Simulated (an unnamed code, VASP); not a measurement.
Two plane-wave programs on YN

```
CELL_PARAMETERS angstrom
0.00000 2.64799 2.64799
2.64799 0.00000 2.64799
2.64799 2.64799 0.00000
ATOMIC_POSITIONS crystal
Y 0.00000 0.00000 0.00000
N 0.75000 0.75000 0.75000
```

Alike in both runs: task single point; functional BLYP; k mesh 6 × 6 × 6; occupations gaussian, width 0.1 eV; no spin polarisation.

|  | VASP | unnamed code |
| --- | --- | --- |
| version | VASP 6.6.1 | unnamed code |
| potentials or method | VASP PAW PBE potentials, release 64 (Y_sv, N), cutoff 600 eV | scalar-relativistic, plane waves, PAW |
| valence electrons in the cell | 16 | 16 |

|  | VASP | unnamed code | unnamed code less VASP |
| --- | --- | --- | --- |
| gap on the k mesh at the Fermi level (eV) | 2.26 | 2.26 | +0.003 |
| least direct gap on the mesh (eV) | 2.36 | 2.36 | +0.005 |
| pressure (GPa) | 2.1 | 2.2 | +0.09 |

VASP's potentials were made for PBE, not for BLYP.

Cost of the runs:

|  | VASP | unnamed code |
| --- | --- | --- |
| wall time | not given | 2.5 s |
| run on | 1 core | 1 thread |
| processor | AMD EPYC 7R43 (Zen 3) | not recorded |
| launch command | `mpirun -np 1 vasp_std > vasp.out` | `dft run input.yaml --threads 1 --pin off --max-ram 1331MiB --backend cpu --events-out ev --progress --plain --runs-dir out` |

Each run was timed once on a host shared with other jobs, which can slow it. A run may also have computed things that aren't shown. The unnamed code was a development build.
